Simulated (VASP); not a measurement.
# Mg7Cr16O32 (a cell with a defect) in VASP: single point with PBE+U

Aim: the single point of Mg7Cr16O32 (a cell with a defect) with PBE+U.

All numbers are computed with VASP 6.6.1; they aren't measurements. Logs are shortened: lines on timing, memory, paths and dates and some standing lists are left out, and cuts for length are marked.

### Step 1. The cell of the first run

The cell holds a defect, 55 atoms: a = 8.511 Å, b = 8.511 Å, c = 8.511 Å, α = 90.00°, β = 90.00°, γ = 90.00°.

### Step 2. Single point, PBE+U, collinear spin, antiferromagnetic start

The input, INCAR:

```
SYSTEM = Mg7Cr16O32
ALGO = Normal
EDIFF = 1E-6
ENCUT = 520
GGA = PE
GGA_COMPAT = .False.
ISIF = 2
ISMEAR = 0
ISPIN = 2
LASPH = .True.
LCHARG = .False.
LDAU = .True.
LDAUJ = 0 0 0
LDAUL = -1 2 -1
LDAUPRINT = 1
LDAUTYPE = 2
LDAUU = 0 3.7 0
LMAXMIX = 4
LORBIT = 11
LREAL = Auto
LWAVE = .False.
MAGMOM = 0 0 0 0 0 0 0 3 3 3 3 -3 -3 -3 -3 3 3 3 3 -3 -3 -3 -3 0 0 0 0 0 0 0 0 0 0 0 0 0 0 0 0 0 0 0 0 0 0 0 0 0 0 0 0 0 0 0 0
NBANDS = 236
NELECT = 400.0
NELM = 200
PREC = Accurate
SIGMA = 0.02
```

The input, KPOINTS:

```
k-points
0
Gamma
  1 1 1
  0 0 0
```

The input, POSCAR:

```
Mg7Cr16O32
1.0
    8.5106352000      0.0000000000      0.0000000000
    0.0000000000      8.5106352000      0.0000000000
    0.0000000000      0.0000000000      8.5106352000
Mg Cr O
7 16 32
Direct
    0.4952686728      0.4952686728      0.0036100713
    0.4951757302      0.0035107838      0.4949417877
    0.0035107838      0.4951757302      0.4949417877
    0.0582506462      0.0582506462      0.0586808139
    0.7517792561      0.7517792561      0.2487797856
    0.7518600962      0.2489448731      0.7517834861
    0.2489448731      0.7518600962      0.7517834861
    0.6250441800      0.6250441800      0.6250270250
    0.1244821303      0.1244821303      0.6216253988
    0.1245366503      0.6215991963      0.1243271478
    0.6215991963      0.1245366503      0.1243271478
    0.6224816216      0.3758560818      0.3759227043
    0.1245103303      0.8737233855      0.3782745852
    0.1250672805      0.3781136101      0.8735129430
    0.6272991233      0.8739641431      0.8739024556
    0.3757120268      0.3757120268      0.6226527016
    0.8739163206      0.8739163206      0.6272229833
    0.8734490229      0.3781828177      0.1247185404
    0.3781828177      0.8734490229      0.1247185404
    0.3758560818      0.6224816216      0.3759227043
    0.8737233855      0.1245103303      0.3782745852
    0.8739641431      0.6272991233      0.8739024556
    0.3781136101      0.1250672805      0.8735129430
    0.8593776878      0.8593776878      0.8603747932
    0.3637864774      0.3637864774      0.8633711618
    0.3634747498      0.8626450115      0.3643570576
    0.8626450115      0.3634747498      0.3643570576
    0.3870418509      0.6156156241      0.6165946344
    0.8852309872      0.1124360259      0.6165718394
    0.8849588571      0.6159835167      0.1130967287
    0.3902393795      0.1029496600      0.1039611003
    0.6344082284      0.6344082284      0.8646031497
    0.1412793489      0.1412793489      0.8630349941
    0.1371077449      0.6340549058      0.3636487674
    0.6340549058      0.1371077449      0.3636487674
    0.6156156241      0.3870418509      0.6165946344
    0.1124360259      0.8852309872      0.6165718394
    0.1029496600      0.3902393795      0.1039611003
    0.6159835167      0.8849588571      0.1130967287
    0.8638994420      0.6346326535      0.6338029857
    0.3628689196      0.1370580424      0.6331958630
    0.3629551646      0.6338454032      0.1363983971
    0.8622697164      0.1411740689      0.1406570687
    0.3951693288      0.3951693288      0.3943064085
    0.8845046020      0.8845046020      0.3869868609
    0.8850500372      0.3874364160      0.8840921768
    0.3874364160      0.8850500372      0.8840921768
    0.6346326535      0.8638994420      0.6338029857
    0.1370580424      0.3628689196      0.6331958630
    0.1411740689      0.8622697164      0.1406570687
    0.6338454032      0.3629551646      0.1363983971
    0.6161014868      0.6161014868      0.3864183957
    0.1032479926      0.1032479926      0.3890427591
    0.1125093460      0.6156256116      0.8842045069
    0.6156256116      0.1125093460      0.8842045069
```

Potentials or basis: VASP PAW PBE potentials, release 64 (Mg, Cr_pv, O).

The run is started by

```sh
$ cat potpaw_PBE.64/Mg/POTCAR potpaw_PBE.64/Cr_pv/POTCAR potpaw_PBE.64/O/POTCAR > POTCAR
$ mpirun -np 1 vasp_gam > vasp.out
```

OUTCAR:

```text
SYSTEM = Mg7Cr16O32
   EDIFF = 1E-6
   ENCUT = 520
   GGA = PE
   ISIF = 2
   ISMEAR = 0
   ISPIN = 2
   LASPH = .True.
   LORBIT = 11
   LREAL = Auto
   NELECT = 400.0
   NELM = 200
   PREC = Accurate

 ion  position               nearest neighbor table
   1  0.495  0.495  0.004-  25 1.98  42 1.98  51 1.98  32 2.05
   2  0.495  0.004  0.495-  26 1.98  35 1.98  41 1.99  48 2.05
   3  0.004  0.495  0.495-  27 1.98  34 1.98  49 1.99  40 2.05
   4  0.058  0.058  0.059-  43 1.94  50 1.94  33 1.94  21 3.19  13 3.19  18 3.19  19 3.19  23 3.20
                            14 3.20
   5  0.752  0.752  0.249-  45 1.98  39 1.99  30 1.99  52 2.01
   6  0.752  0.249  0.752-  46 1.99  29 1.99  55 1.99  36 2.01
   7  0.249  0.752  0.752-  47 1.99  37 1.99  54 1.99  28 2.01
   8  0.625  0.625  0.625-  28 2.03  36 2.03  52 2.03  48 2.04  40 2.04  32 2.04  17 3.00  15 3.00
                            22 3.00  20 3.00  12 3.00  16 3.00
   9  0.124  0.124  0.622-  53 2.00  49 2.03  41 2.03  37 2.04  29 2.04  33 2.06  13 2.97  21 2.97
                            17 3.02  16 3.02  14 3.04  23 3.04
  10  0.125  0.622  0.124-  38 1.99  42 2.03  30 2.04  34 2.04  54 2.05  50 2.06  14 2.97  18 2.98
                            22 3.02  20 3.03  19 3.04  13 3.05
  11  0.622  0.125  0.124-  31 1.99  51 2.03  39 2.04  35 2.04  55 2.05  43 2.06  23 2.97  19 2.98
                            15 3.02  12 3.03  18 3.04  21 3.05
  12  0.622  0.376  0.376-  44 1.95  35 2.04  51 2.04  52 2.05  27 2.05  36 2.05  20 2.97  16 2.97
[... 41 lines left out ...]
  42  0.363  0.634  0.136-   1 1.98  10 2.03  20 2.04  19 2.05
  43  0.862  0.141  0.141-   4 1.94  18 2.02  21 2.03  11 2.06
  44  0.395  0.395  0.394-  12 1.95  20 1.95  16 1.96
  45  0.885  0.885  0.387-   5 1.98  13 2.05  21 2.05  17 2.05
  46  0.885  0.387  0.884-   6 1.99  22 2.05  14 2.05  18 2.05
  47  0.387  0.885  0.884-   7 1.99  15 2.05  23 2.05  19 2.05
  48  0.635  0.864  0.634-   8 2.04  17 2.04  15 2.05   2 2.05
  49  0.137  0.363  0.633-   3 1.99   9 2.03  16 2.04  14 2.05
  50  0.141  0.862  0.141-   4 1.94  19 2.02  13 2.03  10 2.06
  51  0.634  0.363  0.136-   1 1.98  11 2.03  12 2.04  18 2.05
  52  0.616  0.616  0.386-   5 2.01   8 2.03  12 2.05  20 2.05
  53  0.103  0.103  0.389-  13 1.96  21 1.96   9 2.00
  54  0.113  0.616  0.884-   7 1.99  14 2.03  22 2.03  10 2.05
  55  0.616  0.113  0.884-   6 1.99  23 2.03  15 2.03  11 2.05

  LATTYP: Found a simple cubic cell.
 ALAT       =     8.5106352000

  Lattice vectors:

 A1 = (   8.5106352000,   0.0000000000,   0.0000000000)
 A2 = (   0.0000000000,   8.5106352000,   0.0000000000)
 A3 = (   0.0000000000,   0.0000000000,   8.5106352000)

Analysis of symmetry for initial positions (statically):
=====================================================================
 Subroutine PRICEL returns:
 Original cell was already a primitive cell.

 Routine SETGRP: Setting up the symmetry group for a
 simple cubic supercell.

 Subroutine GETGRP returns: Found  2 space group operations
 (whereof  2 operations were pure point group operations)
 out of a pool of 48 trial point group operations.

The static configuration has the point symmetry C_1h.

Analysis of symmetry for dynamics (positions and initial velocities):
=====================================================================
 Subroutine PRICEL returns:
 Original cell was already a primitive cell.

 Routine SETGRP: Setting up the symmetry group for a
 simple cubic supercell.

 Subroutine GETGRP returns: Found  2 space group operations
 (whereof  2 operations were pure point group operations)
 out of a pool of 48 trial point group operations.
[... 223 lines left out ...]
   angular momentum for each species LDAUL =    -1    2   -1
   U (eV)           for each species LDAUU =   0.0  3.7  0.0
   J (eV)           for each species LDAUJ =   0.0  0.0  0.0
   GGA     = PE    functional components
   LHFCALC =     F    Hartree Fock is set to
   AEXX    =    0.0000 exact exchange contribution
   IVDW    =     0    specifies the selected vdW correction
   LEPSILON=     F    determine dielectric tensor
   LRPA    =     F    only Hartree local field effects (RPA)
 spin polarized calculation
 Gauss-broadening in eV      SIGMA  =   0.02
  energy-cutoff  :      520.00
  volume of cell :      616.43
 maximum number of plane-waves:      8332
 NGX is ok and might be reduce to    64
   NGX = 31   NGY = 31   NGZ = 31

 number of electron     400.0000044 magnetization      -0.0000042

atom =   8  type =  2  l = 2

 onsite density matrix

spin component  1
[... 512 lines left out ...]
  o =  0.0443  v =  0.9558 -0.0775 -0.0615  0.2768  0.0105  0.0000  0.0000  0.0000  0.0000  0.0000      0.0000  0.0000  0.0000  0.0000  0.0000  0.0000  0.0000  0.0000  0.0000  0.0000
  o =  0.0454  v =  0.1299 -0.7356 -0.0318 -0.6631  0.0353  0.0000  0.0000  0.0000  0.0000  0.0000      0.0000  0.0000  0.0000  0.0000  0.0000  0.0000  0.0000  0.0000  0.0000  0.0000
  o =  0.0523  v =  0.2598  0.6678  0.0765 -0.6932  0.0075  0.0000  0.0000  0.0000  0.0000  0.0000      0.0000  0.0000  0.0000  0.0000  0.0000  0.0000  0.0000  0.0000  0.0000  0.0000
  o =  0.2056  v =  0.0084 -0.0069 -0.1829 -0.0343 -0.9825  0.0000  0.0000  0.0000  0.0000  0.0000      0.0000  0.0000  0.0000  0.0000  0.0000  0.0000  0.0000  0.0000  0.0000  0.0000
  o =  0.2235  v = -0.0456  0.0823 -0.9777 -0.0436  0.1826  0.0000  0.0000  0.0000  0.0000  0.0000      0.0000  0.0000  0.0000  0.0000  0.0000  0.0000  0.0000  0.0000  0.0000  0.0000
  o =  0.2790  v =  0.0000  0.0000  0.0000  0.0000  0.0000 -0.0119  0.0142  0.0899  0.0297  0.9953      0.0000  0.0000  0.0000  0.0000  0.0000  0.0000  0.0000  0.0000  0.0000  0.0000
  o =  0.3158  v =  0.0000  0.0000  0.0000  0.0000  0.0000  0.0334 -0.0645  0.9925  0.0401 -0.0895      0.0000  0.0000  0.0000  0.0000  0.0000  0.0000  0.0000  0.0000  0.0000  0.0000
  o =  0.9489  v =  0.0000  0.0000  0.0000  0.0000  0.0000 -0.1493 -0.6030  0.0002 -0.7831  0.0301      0.0000  0.0000  0.0000  0.0000  0.0000  0.0000  0.0000  0.0000  0.0000  0.0000
  o =  0.9500  v =  0.0000  0.0000  0.0000  0.0000  0.0000  0.8042 -0.5314 -0.0705  0.2564  0.0159      0.0000  0.0000  0.0000  0.0000  0.0000  0.0000  0.0000  0.0000  0.0000  0.0000
  o =  0.9543  v =  0.0000  0.0000  0.0000  0.0000  0.0000  0.5743  0.5913  0.0429 -0.5644  0.0114      0.0000  0.0000  0.0000  0.0000  0.0000  0.0000  0.0000  0.0000  0.0000  0.0000

 number of electron     400.0000044 magnetization       0.0000119

 Free energy of the ion-electron system (eV)
  ---------------------------------------------------
  ext. energy  EPLUGINS =         0.00000000
  ---------------------------------------------------
  free energy    TOTEN  =      -397.80906283 eV

  energy without entropy =     -397.80906283  energy(sigma->0) =     -397.80906283

 E-fermi :   4.2185     XC(G=0): -10.8155

 val. band max:        3.9805533434   @ k =   0.0000   0.0000   0.0000
 cond. band min:       6.6996112773   @ k =   0.0000   0.0000   0.0000
 fundamental gap:      2.7190579339
 Fermi energy:         4.2185062138

 spin component 1

 k-point     1 :       0.0000    0.0000    0.0000
  band No.  band energies     occupation
      1     -39.9214      1.00000
      2     -39.8453      1.00000
      3     -39.8403      1.00000
      4     -39.8018      1.00000
      5     -39.7824      1.00000
      6     -39.7744      1.00000
[... 204 lines left out ...]
    211       7.7258      0.00000
    212       7.7606      0.00000
 Fermi energy:         4.2185062138

 spin component 2

 k-point     1 :       0.0000    0.0000    0.0000
  band No.  band energies     occupation
      1     -39.7963      1.00000
      2     -39.7647      1.00000
      3     -39.7254      1.00000
      4     -39.7051      1.00000
      5     -39.6802      1.00000
      6     -39.6668      1.00000
[... 204 lines left out ...]
    211       7.8109      0.00000
    212       7.8443      0.00000
 [bands above 212 left out]

------------------------ aborting loop because EDIFF is reached ----------------------------------------

  FORCE on cell =-STRESS in cart. coord.  units (eV):
  Direction    XX          YY          ZZ          XY          YZ          ZX
  --------------------------------------------------------------------------------------
  -------------------------------------------------------------------------------------
  Total       17.2368152     17.2368152     13.0576936     -0.1455859     -0.2374779     -0.2375960
  in kB       44.8003784     44.8003784     33.9383817     -0.3783938     -0.6172312     -0.6175381
  external PRESSURE =      41.1797129 kB  Pullay stress =       0.0000000 kB

 VOLUME and BASIS-vectors are now :
 -----------------------------------------------------------------------------
  energy-cutoff  :      520.00
  volume of cell :      616.43
      direct lattice vectors                 reciprocal lattice vectors
     8.510635200  0.000000000  0.000000000     0.117500043  0.000000000  0.000000000
     0.000000000  8.510635200  0.000000000     0.000000000  0.117500043  0.000000000
     0.000000000  0.000000000  8.510635200     0.000000000  0.000000000  0.117500043

 POSITION                                       TOTAL-FORCE (eV/Angst)
 -----------------------------------------------------------------------------------
      4.21505      4.21505      0.03072         0.004836      0.004836     -0.004659
      4.21426      0.02988      4.21227         0.003419     -0.004783      0.005953
      0.02988      4.21426      4.21227        -0.004783      0.003419      0.005953
      0.49575      0.49575      0.49941        -0.004292     -0.004292     -0.000561
      6.39812      6.39812      2.11727        -0.001541     -0.001541      0.001059
      6.39881      2.11868      6.39815        -0.001562      0.000723      0.000233
[... 47 lines left out ...]
      0.95753      5.23937      7.52514         0.132038      0.135775     -0.124299
      5.23937      0.95753      7.52514         0.135775      0.132038     -0.124299
 -----------------------------------------------------------------------------------
    total drift:                               -0.002009     -0.002009      0.002355

  FREE ENERGIE OF THE ION-ELECTRON SYSTEM (eV)
  ---------------------------------------------------
  free  energy   TOTEN  =      -397.8090628258 eV

  energy  without entropy=     -397.8090628258  energy(sigma->0) =     -397.80906283

 total charge

# of ion       s       p       d       tot
------------------------------------------
    1        0.155   0.169   0.069   0.394
    2        0.155   0.168   0.069   0.392
    3        0.155   0.168   0.069   0.392
    4        0.149   0.163   0.068   0.380
    5        0.157   0.172   0.071   0.400
    6        0.157   0.171   0.070   0.398
[... 47 lines left out ...]
   54        1.549   3.526   0.000   5.075
   55        1.549   3.526   0.000   5.075
--------------------------------------------------
tot         55.408 215.064  64.175 334.648

 magnetization (x)

# of ion       s       p       d       tot
------------------------------------------
    1       -0.000  -0.000  -0.000  -0.000
    2        0.000   0.000   0.000   0.000
    3        0.000   0.000   0.000   0.000
    4       -0.001  -0.001  -0.000  -0.002
    5        0.000   0.000   0.000   0.000
    6       -0.000  -0.000  -0.000  -0.000
[... 47 lines left out ...]
   54        0.001   0.003   0.000   0.004
   55        0.001   0.003   0.000   0.004
--------------------------------------------------
tot         -0.004  -0.002   0.005  -0.001
```

Run time: 19 min. Hardware: 1 thread of Intel Xeon 8259CL, shared host; peak memory 0.81 GiB.

What came out:

```yaml
Free_energy: -397.8091 eV
Largest_force: 0.261 eV/Å
Net_moment: 0.00 μB per cell
Site_moments: Mg -0.00, +0.00 (each value once); Cr +2.93, +2.92, -2.92, +2.91 (each value once); O +0.01, +0.00, -0.01, -0.00 (each value once) μB
Valence_electrons_inside_the_program's_atomic_spheres: Mg 0.39, 0.38, 0.40 (each value once); Cr 10.59, 10.58, 10.62, 10.60, 10.61 (each value once); O 5.04, 5.07, 5.08, 5.06, 5.05 (each value once)
```

Forces in eV/Å, atoms in the order of the input:
```
Mg   0.005  0.005 -0.005
Mg   0.003 -0.005  0.006
Mg  -0.005  0.003  0.006
Mg  -0.004 -0.004 -0.001
Mg  -0.002 -0.002  0.001
Mg  -0.002  0.001  0.000
Mg   0.001 -0.002  0.000
Cr   0.007  0.007  0.004
Cr   0.007  0.007  0.046
Cr   0.008  0.056  0.008
Cr   0.056  0.008  0.008
Cr   0.086 -0.013 -0.015
Cr   0.018 -0.064 -0.003
Cr   0.007 -0.003 -0.052
Cr  -0.062  0.009  0.010
Cr  -0.013 -0.013  0.072
Cr   0.011  0.011 -0.050
Cr  -0.063 -0.001  0.014
Cr  -0.001 -0.063  0.014
Cr  -0.013  0.086 -0.015
Cr  -0.064  0.018 -0.003
Cr   0.009 -0.062  0.010
Cr  -0.003  0.007 -0.052
O    0.144  0.144  0.123
O    0.129  0.129  0.072
O    0.131  0.079  0.121
O    0.079  0.131  0.121
O   -0.131  0.135  0.125
O   -0.135  0.131  0.124
O   -0.133  0.133  0.122
O   -0.155  0.143  0.125
O   -0.132 -0.132  0.116
O   -0.120 -0.120  0.075
O   -0.132 -0.081  0.121
O   -0.081 -0.132  0.121
O    0.135 -0.131  0.125
O    0.131 -0.135  0.124
O    0.143 -0.155  0.125
O    0.133 -0.133  0.122
O    0.125 -0.133 -0.120
O    0.134 -0.134 -0.077
O    0.132 -0.082 -0.122
O    0.079 -0.125 -0.114
O   -0.156 -0.156 -0.139
O   -0.134 -0.134 -0.095
O   -0.136 -0.101 -0.126
O   -0.101 -0.136 -0.126
O   -0.133  0.125 -0.120
O   -0.134  0.134 -0.077
O   -0.125  0.079 -0.114
O   -0.082  0.132 -0.122
O    0.132  0.132 -0.125
O    0.140  0.140 -0.141
O    0.132  0.136 -0.124
O    0.136  0.132 -0.124
```

Eigenvalues of the final occupation matrices:
```tsv
site	spin	trace	eigenvalues
site 8 d	1	3.44	0.29 0.30 0.95 0.95 0.95
site 8 d	2	0.56	0.05 0.05 0.05 0.21 0.21
site 9 d	1	3.44	0.28 0.30 0.95 0.95 0.95
site 9 d	2	0.56	0.04 0.04 0.05 0.21 0.21
site 10 d	1	3.44	0.28 0.30 0.95 0.95 0.95
site 10 d	2	0.55	0.04 0.05 0.05 0.20 0.22
site 11 d	1	3.44	0.28 0.30 0.95 0.95 0.95
site 11 d	2	0.55	0.04 0.05 0.05 0.20 0.22
site 12 d	1	0.57	0.04 0.05 0.06 0.19 0.23
site 12 d	2	3.45	0.28 0.32 0.95 0.95 0.96
site 13 d	1	0.57	0.04 0.05 0.05 0.20 0.23
site 13 d	2	3.45	0.28 0.32 0.95 0.95 0.95
```

Caveat: the k points lie up to 0.74 Å⁻¹ apart; the cell carries a net charge on a neutralising background, which shifts energy and pressure; the cell is charged against a uniform background, so pressure and absolute levels hang on convention.
